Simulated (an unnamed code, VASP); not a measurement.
**Two plane-wave programs on BaO**

File POSCAR:

```
BaO
1.0
    0.0000000000      2.7719426816      2.7719426816
    2.7719426816      0.0000000000      2.7719426816
    2.7719426816      2.7719426816      0.0000000000
Ba O
1 1
Direct
    0.0000000000      0.0000000000      0.0000000000
    0.5000000000      0.5000000000      0.5000000000
```

INCAR.step1

```
  ALGO = Normal
  EDIFF = 1E-5
  ENCUT = 520
  GGA = PE
  GGA_COMPAT = False
  ISIF = 2
  ISMEAR = 0
  LASPH = True
  LCHARG = False
  LREAL = False
  LWAVE = True
  NBANDS = 15
  NELM = 120
  PREC = Accurate
  SIGMA = 0.01
```

Contents of INCAR.step2:

```
  ALGO = Normal
  EDIFF = 1E-6
  ENCUT = 520
  GGA = PE
  GGA_COMPAT = False
  HFSCREEN = 0.2079
  ISIF = 2
  ISMEAR = 0
  ISTART = 1
  LASPH = True
  LCHARG = False
  LHFCALC = True
  LREAL = False
  LWAVE = False
  NBANDS = 15
  NELM = 120
  PREC = Accurate
  PRECFOCK = Normal
  SIGMA = 0.01
```

Contents of KPOINTS:

```
k-points
0
Gamma
  6 6 6
```

Input for the unnamed code:

```yaml
crystal:
  lattice:
    - [0.0, 2.7719426816, 2.7719426816]
    - [2.7719426816, 0.0, 2.7719426816]
    - [2.7719426816, 2.7719426816, 0.0]
  atoms:
    - { symbol: Ba, position: [0.0, 0.0, 0.0] }
    - { symbol: O, position: [0.5, 0.5, 0.5] }
kpoints:
  mp_grid: { grid: [6, 6, 6] }
  band_path:
    path:
      - [0.0, 0.0, 0.0]
      - [0.5, 0.0, 0.5]
      - [0.625, 0.25, 0.625]
      - [0.375, 0.375, 0.75]
      - [0.5, 0.5, 0.5]
      - [0.5, 0.25, 0.75]
      - [0.0, 0.5, 0.5]
    npoints: 1
hamiltonian:
  xc: hse06
scf:
  occupations: { method: fixed }
  n_extra_bands: 4
output:
  forces: true
  stress: true
  eigenvalues: true
```

Alike in both runs: task single point; functional HSE06; k mesh 6 × 6 × 6; no spin polarisation.

```csv
,VASP,unnamed code
version,VASP 6.6.1,unnamed code
potentials or method,"VASP PAW PBE potentials, release 64 (Ba_sv, O)","plane waves, PAW"
plane-wave cutoff (eV),520,420
occupations,"gaussian, width 0.01 eV",fixed
valence electrons in the cell,16,16
```

```csv
,VASP,unnamed code,unnamed code less VASP
gap on the k mesh at the Fermi level (eV),3.26,3.32,+0.066
pressure (GPa),1.1,-0.5,-1.59
```

The unnamed code's warnings: stress exchange threshold loose, stress scf threshold loose.

Spin-orbit coupling is off throughout.

How long it took:

- unnamed code: 37 s of wall time on 1 NVIDIA H100 GPU, with 2 threads of an AMD EPYC 7R13 (Zen 3).

Each run was timed once on a shared host, so it is rough. A run may also have computed things that aren't shown. The unnamed code was a development build. These times show the scale of the cost.
